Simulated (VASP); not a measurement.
A run of VASP 6.6.1 is set up as follows.

INCAR

```
PREC = Accurate ; ENCUT = 500
EDIFF = 1E-6 ; ISMEAR = -1
SIGMA = 0.05 ; LREAL = False
LASPH = True ; NELM = 120
ALGO = Normal ; ISIF = 2
LWAVE = False ; LCHARG = False
GGA = PE ; NBANDS = 20
GGA_COMPAT = False
```

KPOINTS

```
regular mesh
0
Gamma
  6 6 6
```

POSCAR

```
WSe2
1.0
    0.0000000000      3.0924832564      3.0924832564
    3.0924832564      0.0000000000      3.0924832564
    3.0924832564      3.0924832564      0.0000000000
W Se
1 2
Direct
    0.0000000000      0.0000000000      0.0000000000
    0.2500000000      0.2500000000      0.2500000000
    0.7500000000      0.7500000000      0.7500000000
```

Potentials or basis: VASP PAW PBE potentials, release 64 (W_sv, Se).

Launch:

```bash
$ cat potpaw_PBE.64/W_sv/POTCAR potpaw_PBE.64/Se/POTCAR > POTCAR
$ mpirun -np 1 vasp_std > vasp.out
```

Problem. Estimate the band gap on the k mesh.

Solution. Zero (bands 13 and 14 overlap by 0.73 eV).

Problem. Estimate the pressure.

Solution. 1.8 GPa.

Caveat: the structure was generated, so it needn't be the stable form of WSe2; spin-orbit coupling is left out, which moves the levels of the heavy elements.

Cost: the PBE single point behind this (3 atoms in its input) took 12 s (wall time) on one MPI rank of Intel Xeon 8481C. The host was shared with other jobs, which can slow a run.
